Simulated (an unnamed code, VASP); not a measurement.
**One calculation of Co2O, two programs**

POSCAR

```
Co2O
1.0
    2.8058730000      0.0000000000      0.0000000000
    0.0000000000      4.5287290000      0.0000000000
    0.0000000000      0.0000000000      4.2717900000
Co O
4 2
Direct
    0.0000000000      0.3250000000      0.2610000000
    0.5000000000      0.1750000000      0.7610000000
    0.0000000000      0.6750000000      0.7390000000
    0.5000000000      0.8250000000      0.2390000000
    0.0000000000      0.0000000000      0.0000000000
    0.5000000000      0.5000000000      0.5000000000
```

File INCAR.step1:

```
PREC = Accurate ; ENCUT = 770
ISMEAR = -1 ; SIGMA = 0.1
LREAL = F ; LASPH = T
NELM = 120 ; NBANDS = 49
ISYM = 0 ; GGA = PE
ALGO = Normal ; EDIFF = 1E-5
LWAVE = T ; LCHARG = F
GGA_COMPAT = F
```

File INCAR.step2:

```
PREC = Accurate ; ENCUT = 770
EDIFF = 1E-6 ; ISMEAR = -1
SIGMA = 0.1 ; LREAL = F
LASPH = T ; NELM = 120
ALGO = Normal ; ISIF = 2
LWAVE = F ; LCHARG = F
METAGGA = R2SCAN ; LMIXTAU = T
NBANDS = 49 ; ISYM = 0
ISTART = 1 ; GGA_COMPAT = F
```

Contents of KPOINTS:

```
regular mesh
0
Gamma
  6 4 4
```

Input for the unnamed code:

```yaml
crystal:
  lattice:
    - [2.805873, 0.0, 0.0]
    - [0.0, 4.528729, 0.0]
    - [0.0, 0.0, 4.27179]
  atoms:
    - { symbol: Co, position: [0.0, 0.325, 0.261] }
    - { symbol: Co, position: [0.5, 0.175, 0.761] }
    - { symbol: Co, position: [0.0, 0.675, 0.739] }
    - { symbol: Co, position: [0.5, 0.825, 0.239] }
    - { symbol: O, position: [0.0, 0.0, 0.0] }
    - { symbol: O, position: [0.5, 0.5, 0.5] }
  symmetry: { detect: false }
kpoints:
  mp_grid: { grid: [6, 4, 4], shift: [0, 0, 0] }
magnetization:
  spin_polarized: false
scf:
  occupations: { method: fermi_dirac }
  algorithm: direct_min
hamiltonian:
  pseudopotentials: { kind: paw }
  xc: r2scan
basis:
  ecutwfc: 500
output:
  forces: true
  stress: true
  eigenvalues: true
  write_density: true
  write_potential: true
  elf: true
  volumetric_format: npy
```

Alike in both runs: task single point; functional r2SCAN; k mesh 6 × 4 × 4; no spin polarisation.

```csv
,VASP,unnamed code
version,VASP 6.6.1,unnamed code
potentials or method,"VASP PAW PBE potentials, release 64 (Co_sv, O)",PAW plane waves
plane-wave cutoff (eV),770,500
occupations,"fermi-dirac, width 0.1 eV",fermi-dirac
valence electrons in the cell,80,80
```

```tsv
	VASP	unnamed code	unnamed code less VASP
gap on the k mesh at the Fermi level (eV)	none	none	-
pressure (GPa)	12.4	13.0	+0.54
traceless stress, the component that is largest in VASP (GPa)	8.13	8.31	+0.187
rms of the force components (eV/Å)	0.222	0.220	-0.0016
```

VASP's potentials were made for PBE, not for r2SCAN. Atom by atom the forces differ by 0.002 eV/Å (rms over components). A gap of «none» marks a metal or a gap that the smearing closes.

The k mesh is coarse, so the values compare programs but aren't converged.
